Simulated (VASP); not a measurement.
Here is a VASP 6.6.1 calculation.

File POSCAR:

```
B2P
1.0
    1.5151200000      0.8747500000      3.9248800000
   -1.5151200000      0.8747500000      3.9248800000
    0.0000000000     -1.7495000000      3.9248800000
B P
2 1
Direct
    0.4293400000      0.4293400000      0.4293400000
    0.5706600000      0.5706600000      0.5706600000
    0.0000000000      0.0000000000      0.0000000000
```

File INCAR.step1:

```
PREC     = Accurate       # precision mode
ENCUT    = 520            # plane-wave cutoff, eV
EDIFF    = 1E-5           # SCF threshold, eV
ISMEAR   = -1             # smearing method
SIGMA    = 0.05           # smearing width, eV
LREAL    = F              # projectors in reciprocal space
LASPH    = T              # aspherical terms in the spheres
NELM     = 100            # most SCF steps
ALGO     = Normal         # electronic algorithm
ISIF     = 2              # what is computed and relaxed
LWAVE    = T              # write WAVECAR
NBANDS   = 12             # bands
GGA      = PE             # functional
```

Contents of INCAR.step2:

```
PREC     = Accurate       # precision mode
ENCUT    = 520            # plane-wave cutoff, eV
EDIFF    = 1E-7           # SCF threshold, eV
ISMEAR   = -1             # smearing method
SIGMA    = 0.05           # smearing width, eV
LREAL    = F              # projectors in reciprocal space
LASPH    = T              # aspherical terms in the spheres
NELM     = 100            # most SCF steps
ALGO     = Normal         # electronic algorithm
ISIF     = 2              # what is computed and relaxed
LWAVE    = F              # write WAVECAR
LCHARG   = T              # write CHGCAR
GGA      = PE             # functional
LHFCALC  = T              # exact exchange
AEXX     = 0.25           # exact-exchange fraction
HFSCREEN = 0.1            # screening, 1/A
PRECFOCK = Normal       
LELF     = T              # ELF
LVHAR    = T            
NBANDS   = 12             # bands
ISTART   = 1
```

File KPOINTS:

```
Automatic mesh
0
Gamma
  5 5 5
```

Potentials or basis: VASP PAW PBE potentials, release 64 (B, P).

The run is started by

```sh
$ cat potpaw_PBE.64/B/POTCAR potpaw_PBE.64/P/POTCAR > POTCAR
$ cp INCAR.step1 INCAR
$ mpirun -np 1 vasp_std > vasp.out
$ cp INCAR.step2 INCAR
$ mpirun -np 1 vasp_std > vasp.out
```

Q: Estimate the pressure.

A: -2.8 GPa.

Q: What does it give for the largest force?

A: 0.114 eV/Å.

Q: Predict the band gap on the k mesh.

A: Zero (an odd number of electrons rules out a gap without spin polarisation).

Stress tensor (GPa, compression positive):
```
-3.99  0.00  0.00
 0.00 -3.99  0.00
 0.00  0.00 -0.51
```

Caveat: the k points lie up to 0.49 Å⁻¹ apart, too coarse for converged energies and pressures of a metal; the PAW data sets were made with another functional, which shifts forces and pressure a little; an odd number of electrons without spin polarisation forces a metal; a magnetic or distorted state may lie lower.

The VASP run behind this (3 atoms in its input) needed 14 min on one MPI rank of Intel Xeon (Emerald Rapids). The host was shared, so the time is rough.
